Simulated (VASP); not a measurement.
# Al9H in VASP: notebook

Al9H is run at these levels: PBE; tasks: single point.

Everything below comes from runs of VASP 6.6.1. Logs are shortened: lines on timing, memory, paths and dates and some standing lists are left out, and cuts for length are marked.

## 1. The cell of the first run

The cell holds a slab with vacuum, 20 atoms: a = 5.709 Å, b = 9.808 Å, c = 22.790 Å, α = 90.00°, β = 90.00°, γ = 98.37°.

## 2. Single point, PBE

INCAR

```
  ALGO = Normal
  DIPOL = 0.5 0.5 0.294
  EDIFF = 1E-6
  ENCUT = 520
  GGA = PE
  IDIPOL = 3
  ISIF = 2
  ISMEAR = 0
  LASPH = T
  LCHARG = F
  LDIPOL = T
  LREAL = Auto
  LWAVE = F
  NBANDS = 44
  NELM = 60
  PREC = Accurate
  SIGMA = 0.1
```

KPOINTS

```
k-points
0
Gamma
  5 3 1
```

POSCAR

```
Al9H
1.0
    5.7086446660      0.0000000000      0.0000000000
   -1.4271611665      9.7033329366      0.0000000000
    0.0000000000      0.0000000000     22.7902708839
Al H
18 2
Direct
    0.2662242802      0.0648971207      0.1755134908
    0.7662242802      0.0648971207      0.1755134908
    0.3354843969      0.3419375876      0.2192156219
    0.8354843969      0.3419375876      0.2192156219
    0.1493364202      0.5973456810      0.2279560482
    0.6493364202      0.5973456810      0.2279560482
    0.4631884436      0.8527537744      0.2366964744
    0.9631884436      0.8527537744      0.2366964744
    0.0319869115      0.1277383811      0.2808269846
    0.5319869115      0.1277383811      0.2808269846
    0.0997952748      0.4042696946      0.3301089530
    0.5997952748      0.4042696946      0.3301089530
    0.4144272444      0.6597110304      0.3369829646
    0.9144272444      0.6597110304      0.3369829646
    0.2263180843      0.9111292163      0.3449343063
    0.7263180843      0.9111292163      0.3449343063
    0.2962616061      0.1814597108      0.3857027821
    0.7962616061      0.1814597108      0.3857027821
    0.6062804321      0.2895852829      0.4054480498
    0.6062804321      0.5597804756      0.4054480498
```

Potentials or basis: VASP PAW PBE potentials, release 64 (Al, H).

Command:

```console
> cat potpaw_PBE.64/Al/POTCAR potpaw_PBE.64/H/POTCAR > POTCAR
> mpirun -np 1 vasp_std > vasp.out
```

OUTCAR:

```text
EDIFF = 1E-6
   ENCUT = 520
   GGA = PE
   ISIF = 2
   ISMEAR = 0
   LASPH = T
   LREAL = Auto
   NELM = 60
   PREC = Accurate

 ion  position               nearest neighbor table
   1  0.266  0.065  0.176-   2 2.85   2 2.85   9 2.86  10 2.86   3 2.87   7 2.87   8 2.87
   2  0.766  0.065  0.176-   1 2.85   1 2.85  10 2.86   9 2.86   4 2.87   8 2.87   7 2.87
   3  0.335  0.342  0.219-   4 2.85   4 2.85   1 2.87   6 2.87   5 2.87   9 2.89  10 2.89  12 2.96
                            11 2.97
   4  0.835  0.342  0.219-   3 2.85   3 2.85   2 2.87   5 2.87   6 2.87  10 2.89   9 2.89  11 2.96
                            12 2.97
   5  0.149  0.597  0.228-   6 2.85   6 2.85   8 2.87   4 2.87   7 2.87   3 2.87  13 2.93  14 2.93
                            11 2.99
   6  0.649  0.597  0.228-   5 2.85   5 2.85   7 2.87   3 2.87   8 2.87   4 2.87  14 2.93  13 2.93
                            12 2.99
   7  0.463  0.853  0.237-  10 2.85   8 2.85   8 2.85   6 2.87   5 2.87   1 2.87   2 2.87  16 2.90
                            15 2.91  13 2.96
   8  0.963  0.853  0.237-   9 2.85   7 2.85   7 2.85   5 2.87   6 2.87   2 2.87   1 2.87  15 2.90
                            16 2.91  14 2.96
   9  0.032  0.128  0.281-  18 2.83  17 2.83   8 2.85  10 2.85  10 2.85   1 2.86   2 2.86   3 2.89
                             4 2.89  11 2.91  15 2.93  16 2.93
  10  0.532  0.128  0.281-  17 2.83  18 2.83   7 2.85   9 2.85   9 2.85   2 2.86   1 2.86   4 2.89
                             3 2.89  12 2.91  16 2.93  15 2.93
  11  0.100  0.404  0.330-  12 2.85  12 2.85  14 2.86  13 2.87  18 2.88  17 2.89   9 2.91   4 2.96
                             3 2.97   5 2.99
  12  0.600  0.404  0.330-  19 2.06  11 2.85  11 2.85  13 2.86  14 2.87  17 2.88  18 2.89  10 2.91
                             3 2.96   4 2.97   6 2.99
  13  0.414  0.660  0.337-  16 2.83  15 2.83  14 2.85  14 2.85  12 2.86  11 2.87   5 2.93   6 2.93
                             7 2.96
  14  0.914  0.660  0.337-  15 2.83  16 2.83  13 2.85  13 2.85  11 2.86  12 2.87   6 2.93   5 2.93
                             8 2.96
  15  0.226  0.911  0.345-  17 2.78  14 2.83  13 2.83  16 2.85  16 2.85   8 2.90   7 2.91   9 2.93
                            10 2.93
  16  0.726  0.911  0.345-  18 2.78  13 2.83  14 2.83  15 2.85  15 2.85   7 2.90   8 2.91  10 2.93
                             9 2.93
  17  0.296  0.181  0.386-  19 1.98  15 2.78  10 2.83   9 2.83  18 2.85  18 2.85  12 2.88  11 2.89

  18  0.796  0.181  0.386-  19 1.68  16 2.78   9 2.83  10 2.83  17 2.85  17 2.85  11 2.88  12 2.89

  19  0.606  0.290  0.405-  18 1.68  17 1.98  12 2.06
  20  0.606  0.560  0.405-

  LATTYP: Found a simple monoclinic cell.
 ALAT       =     5.7086446660
 B/A-ratio  =     3.9922384764
 C/A-ratio  =     1.7180478088
 COS(beta)  =    -0.1455139949

  Lattice vectors:

 A1 = (   5.7086446660,   0.0000000000,   0.0000000000)
 A2 = (   0.0000000000,   0.0000000000, -22.7902708839)
 A3 = (  -1.4271611665,   9.7033329366,   0.0000000000)

Analysis of symmetry for initial positions (statically):
[... 164 lines left out ...]
     AMIX_MAG =   1.60;   BMIX_MAG =  1.00
  volume/ion in A,a.u.               =      63.12       425.96
  Fermi-wavevector in a.u.,A,eV,Ry     =   0.579522  1.095137  4.569454  0.335845
  Thomas-Fermi vector in A             =   1.623262
   LORBIT       =      0    0 simple, 1 ext, 2 COOP (PROOUT), +10 PAW based schemes
   GGA     = PE    functional components
   LHFCALC =     F    Hartree Fock is set to
   AEXX    =    0.0000 exact exchange contribution
   IVDW    =     0    specifies the selected vdW correction
   LEPSILON=     F    determine dielectric tensor
   LRPA    =     F    only Hartree local field effects (RPA)
 non-spin polarized calculation
 Gauss-broadening in eV      SIGMA  =   0.10
  energy-cutoff  :      520.00
  volume of cell :     1262.42
 maximum number of plane-waves:     34026
   NGX = 21   NGY = 37   NGZ = 85

 dipolmoment           0.000000      0.000000     -0.182035 electrons x Angstroem

 number of electron      56.0000001 magnetization

 dipolmoment           0.000000      0.000000      0.032586 electrons x Angstroem

 Free energy of the ion-electron system (eV)
  ---------------------------------------------------
  ext. energy  EPLUGINS =         0.00000000
  ---------------------------------------------------
  free energy    TOTEN  =       -66.67176986 eV

  energy without entropy =      -66.62414865  energy(sigma->0) =      -66.64795925

 E-fermi :  -1.2711     XC(G=0):  -3.3427

 val. band max:       -1.3189096529   @ k =   0.0000   0.3333   0.0000
 cond. band min:      -1.2622356723   @ k =   0.2000   0.3333   0.0000
 fundamental gap:      0.0566739806
 Fermi energy:        -1.2711394923

 k-point     1 :       0.0000    0.0000    0.0000
  band No.  band energies     occupation
      1     -11.4020      2.00000
      2     -10.0066      2.00000
      3      -9.7750      2.00000
      4      -9.3305      2.00000
      5      -7.9008      2.00000
      6      -7.5122      2.00000
[... 333 lines left out ...]
     39       0.8893      0.00000
     40       0.9910      0.00000
 [bands above 40 left out]

------------------------ aborting loop because EDIFF is reached ----------------------------------------

 vacuum level on the upper side and lower side of the slab       (xc-potential included)        -0.020        -0.114

  FORCE on cell =-STRESS in cart. coord.  units (eV):
  Direction    XX          YY          ZZ          XY          YZ          ZX
  --------------------------------------------------------------------------------------
  -------------------------------------------------------------------------------------
  Total      -11.3924648    -12.4777568     -1.6937902      0.6171605     -0.9117777     -0.3889308
  in kB      -14.4585536    -15.8359335     -2.1496451      0.7832588     -1.1571672     -0.4936050
  external PRESSURE =     -10.8147107 kB  Pullay stress =       0.0000000 kB

 VOLUME and BASIS-vectors are now :
 -----------------------------------------------------------------------------
  energy-cutoff  :      520.00
  volume of cell :     1262.42
      direct lattice vectors                 reciprocal lattice vectors
     5.708644666  0.000000000  0.000000000     0.175172928  0.025764343  0.000000000
    -1.427161166  9.703332937  0.000000000     0.000000000  0.103057373  0.000000000
     0.000000000  0.000000000 22.790270884     0.000000000  0.000000000  0.043878373

 POSITION                                       TOTAL-FORCE (eV/Angst)
 -----------------------------------------------------------------------------------
      1.42716      0.62972      4.00000        -0.105445      0.078625      0.023527
      4.28148      0.62972      4.00000         0.123586      0.264848      0.015565
      1.42716      3.31793      4.99598        -0.194295      0.025659     -0.025896
      4.28148      3.31793      4.99598         0.186508      0.017104     -0.113372
     -0.00000      5.79624      5.19518        -0.014716     -0.086380     -0.044541
      2.85432      5.79624      5.19518         0.021900     -0.077725      0.328730
[... 12 lines left out ...]
      3.04775      2.80994      9.24027        -0.448998      0.251718      0.402476
      2.66214      5.43174      9.24027        -0.146695      0.146427     -1.236924
 -----------------------------------------------------------------------------------
    total drift:                               -0.005240     -0.031699     -0.004116

  FREE ENERGIE OF THE ION-ELECTRON SYSTEM (eV)
  ---------------------------------------------------
  free  energy   TOTEN  =       -66.6717698578 eV

  energy  without entropy=      -66.6241486480  energy(sigma->0) =      -66.64795925

 vacuum level on the upper side and lower side of the slab         2.985         2.881
```

It took 34 min on 1 thread of Intel Xeon 8259CL, shared host; peak memory 1.2 GiB.

Results:

```
Free energy            : -66.6718 eV
Largest force          : 1.254 eV/Å
Band gap on the k mesh : zero (bands 28 and 29 overlap by 0.49 eV)
```

Forces in eV/Å, atoms in the order of the input:
```
Al  -0.105  0.079  0.024
Al   0.124  0.265  0.016
Al  -0.194  0.026 -0.026
Al   0.187  0.017 -0.113
Al  -0.015 -0.086 -0.045
Al   0.022 -0.078  0.329
Al  -0.149  0.000 -0.079
Al   0.102 -0.051 -0.164
Al  -0.024 -0.037 -0.081
Al  -0.010  0.056  0.148
Al   0.020 -0.091 -0.147
Al   0.010  0.322  0.335
Al   0.234 -0.195  0.594
Al  -0.036 -0.068  0.251
Al  -0.029 -0.052 -0.011
Al   0.041  0.035  0.079
Al  -0.356 -0.061 -0.051
Al   0.775 -0.479 -0.223
H   -0.449  0.252  0.402
H   -0.147  0.146 -1.237
```

Levels at points of the mesh, in eV from the Fermi level:
```csv
k point,band 25,band 26,band 27,band 28,band 29,band 30,band 31,band 32
"(0.00, 0.00, 0.00)",-1.07,-1.04,-0.79,-0.62,-0.32,-0.15,0.17,0.77
```

(Part 1 of 2 ends here.)

The gap in the log of VASP goes by the Fermi energy; the results here count the filled bands.